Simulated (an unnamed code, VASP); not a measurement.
**GaIr in VASP and in the unnamed code**

```
CELL_PARAMETERS angstrom
3.05641 0.00000 0.00000
0.00000 3.05641 0.00000
0.00000 0.00000 3.05641
ATOMIC_POSITIONS crystal
Ga 0.00000 0.00000 0.00000
Ir 0.50000 0.50000 0.50000
```

Alike in both runs: task relaxation of cell and atoms; functional LDA; k mesh 14 × 14 × 14; occupations gaussian, width 0.1 eV; no spin polarisation.

|  | VASP | unnamed code |
| --- | --- | --- |
| version | VASP 6.6.1 | unnamed code |
| potentials or method | VASP PAW LDA potentials, release 64 (Ga_d, Ir) | scalar-relativistic, plane waves, PAW |
| plane-wave cutoff (eV) | 500 | 420 |
| valence electrons in the cell | 22 | 30 |

```csv
,VASP,unnamed code,unnamed code less VASP
"gap on the k mesh at the Fermi level, each at its own relaxed structure (eV)",none,none,-
relaxed volume (Å³/atom),13.55,13.47,-0.076
relaxed length of the cell vector where the two differ most in proportion (Å),3.004,2.998,-0.0056
```

LDA's correlation is that of Perdew and Zunger in VASP and of Perdew and Wang (1992) in the unnamed code. A gap of «none» marks a metal or a gap that the smearing closes. VASP's potentials hold 22 valence electrons a cell and the unnamed code's 30, so a difference there can come from the potentials and not from the codes.

Neither program's run includes spin-orbit coupling.

Cost of the runs:

|  | VASP | unnamed code |
| --- | --- | --- |
| wall time | not given | 32 s |
| run on | 1 core | 1 thread |
| processor | Intel Xeon (Emerald Rapids) | Arm Neoverse N1 |
| launch command | `mpirun -np 1 vasp_std > vasp.out` | `dft run input.yaml --threads 1 --pin off --max-ram 2560MiB --backend cpu --events-out ev --progress --plain --runs-dir out` |

Each run was timed once on a shared host, so it is rough. The unnamed code's time covers its whole relaxation, of 5 steps. The unnamed code was a development build. These times show the scale of the cost.
